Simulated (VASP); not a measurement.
Write the native input for VASP 6.6.1 that does the following.

| Quantity | Value |
| --- | --- |
| Task | single point |
| Functional | PBE |
| Potentials or basis | VASP PAW PBE potentials, release 64 (Sn_d, Te) |
| Cutoff | 520 eV |
| k mesh | 10 × 10 × 10 |
| Occupations | gaussian, width 0.03 eV |
| Spin | no spin polarisation |
| Dipole correction | no |
| Further INCAR settings | ALGO = Normal; EDIFF = 1e-07; NBANDS = 17 |

The structure of SnTe lies in POSCAR:

```
SnTe
1.0
    0.0000000000      3.1260158730      3.1260158730
    3.1260158730      0.0000000000      3.1260158730
    3.1260158730      3.1260158730      0.0000000000
Sn Te
1 1
Direct
    0.0086084016     -0.0086084016     -0.0086084016
    0.4919913530      0.5080086470      0.5080086470
```

This cell differs from its parent crystal: atoms displaced along a vibrational mode, the cell strained.

These files were run (other wordings do the same):

INCAR

```
  PREC = Accurate
  ENCUT = 520
  EDIFF = 1E-7
  ISMEAR = 0
  SIGMA = 0.03
  LREAL = F
  LASPH = T
  NELM = 60
  ALGO = Normal
  ISIF = 2
  LWAVE = F
  LCHARG = F
  GGA = PE
  NBANDS = 17
```

KPOINTS

```
regular mesh
0
Gamma
  10 10 10
```

Potentials or basis: VASP PAW PBE potentials, release 64 (Sn_d, Te).

The run is started by

```sh
$ cat potpaw_PBE.64/Sn_d/POTCAR potpaw_PBE.64/Te/POTCAR > POTCAR
$ mpirun -np 1 vasp_std > vasp.out
```

It gave:

```json
{
 "Pressure": "3.7 GPa",
 "Largest force": "0.080 eV/Å",
 "Band gap on the k mesh": "0.31 eV"
}
```

Caveat: the cell differs from its parent crystal (atoms displaced along a vibrational mode, the cell strained); the cell stands under pressure; semilocal functionals underestimate gaps, and a narrow one can read as zero; spin-orbit coupling is left out, which moves the levels of the heavy elements.

Run time: 44 s on 1 thread of Intel(R) Xeon(R) 6975P-C (Granite Rapids) (shared host), peak memory 0.27 GiB.
